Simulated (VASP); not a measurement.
Here is a VASP 6.6.1 calculation.

File INCAR:

```
SYSTEM = VN2
  ALGO = Normal
  EDIFF = 1E-7
  ENCUT = 520
  GGA = PE
  ISIF = 2
  ISMEAR = 0
  LASPH = .TRUE.
  LCHARG = .FALSE.
  LREAL = .FALSE.
  LWAVE = .FALSE.
  NBANDS = 32
  NELM = 60
  PREC = Accurate
  SIGMA = 0.1
```

The input KPOINTS:

```
k-points
0
G
  6 6 6
  0 0 0
```

Contents of POSCAR:

```
VN2
1.0
   -2.1507500000      2.1507500000      2.4913500000
    2.1507500000     -2.1507500000      2.4913500000
    2.1507500000      2.1507500000     -2.4913500000
V N
2 4
Direct
    0.0000000000      0.0000000000      1.2457000000
    0.0000000000      0.0000000000      3.7370000000
    2.6459000000      0.4951000000      0.0000000000
    1.6556000000      0.4951000000      2.4914000000
   -0.4951000000      1.6556000000      2.4914000000
    0.4951000000      1.6556000000      0.0000000000
```

Potentials or basis: VASP PAW PBE potentials, release 64 (V_sv, N).

Launch:

```bash
$ cat potpaw_PBE.64/V_sv/POTCAR potpaw_PBE.64/N/POTCAR > POTCAR
$ mpirun -np 1 vasp_std > vasp.out
```

(1) Estimate the largest force.

(2) What does it give for the pressure?

(3) Predict the band gap on the k mesh.

Answers

(1) 63.063 eV/Å.

(2) 242.6 GPa.

(3) zero (bands 23 and 24 overlap by 0.69 eV).

Caveat: the standard files for N, O and F lose accuracy on very short bonds; atoms lie so close that the PAW spheres overlap strongly, which falsifies energies and pressures; the stress differs along the axes, from 161 to 284 GPa; the run has no spin polarisation; forces of over 1 eV/Å act on the atoms, so gaps and moduli don't describe the material at rest.

The PBE single point behind this (6 atoms in its input) took 87 s of wall time on one MPI rank of Intel Xeon 6975P-C (Granite Rapids). The host was shared with other jobs.
